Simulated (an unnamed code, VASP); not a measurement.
# Two plane-wave programs on TiSi3O8

```xyz
12
Lattice="2.8858 0.0000 0.0000 0.0000 6.2617 0.0000 0.0000 0.0000 6.8702" Properties=species:S:1:pos:R:3 pbc="T T T"
Si    0.0000    4.7069   -0.2663
Si    0.0000    1.5548   -0.2663
Si    1.4429    3.1309    3.5348
Ti    1.4429    0.0000    3.9238
O     1.4429    4.4633    4.4654
O     1.4429    4.8918    0.4943
O     0.0000    0.0000    2.8546
O     0.0000    0.0000    5.7146
O     1.4429    1.7984    4.4654
O     1.4429    1.3699    0.4943
O     0.0000    3.1309    2.7162
O     0.0000    3.1309    6.2199
```

Alike in both runs: task single point; functional r2SCAN; k mesh 8 × 4 × 4; no spin polarisation.

```csv
,VASP,unnamed code
version,VASP 6.6.1,unnamed code
potentials or method,"VASP PAW PBE potentials, release 64 (Si, Ti_sv, O)","plane waves, PAW"
plane-wave cutoff (eV),520,500
occupations,"gaussian, width 0.01 eV",fixed
valence electrons in the cell,72,72
```

|  | VASP | unnamed code | unnamed code less VASP |
| --- | --- | --- | --- |
| gap on the k mesh at the Fermi level (eV) | 3.77 | 3.76 | -0.002 |
| pressure (GPa) | 0.6 | 0.0 | -0.63 |
| rms of the force components (eV/Å) | 0.043 | 0.000 | -0.0428 |

VASP's potentials were made for PBE, not for r2SCAN.

Run times:

|  | VASP | unnamed code |
| --- | --- | --- |
| wall time | not given | 10 s |
| run on | 1 core | 2 threads |
| processor | Intel Xeon 6975P-C (Granite Rapids) | AMD EPYC 7R13 (Zen 3) |
| GPUs | none | 1 NVIDIA H100 GPU |
| launch command | `mpirun -np 1 vasp_std > vasp.out` | not recorded |

Each run was timed once on a shared host, so it is rough. A time includes anything else that the run computed. The unnamed code was a development build. These times show the scale of the cost.
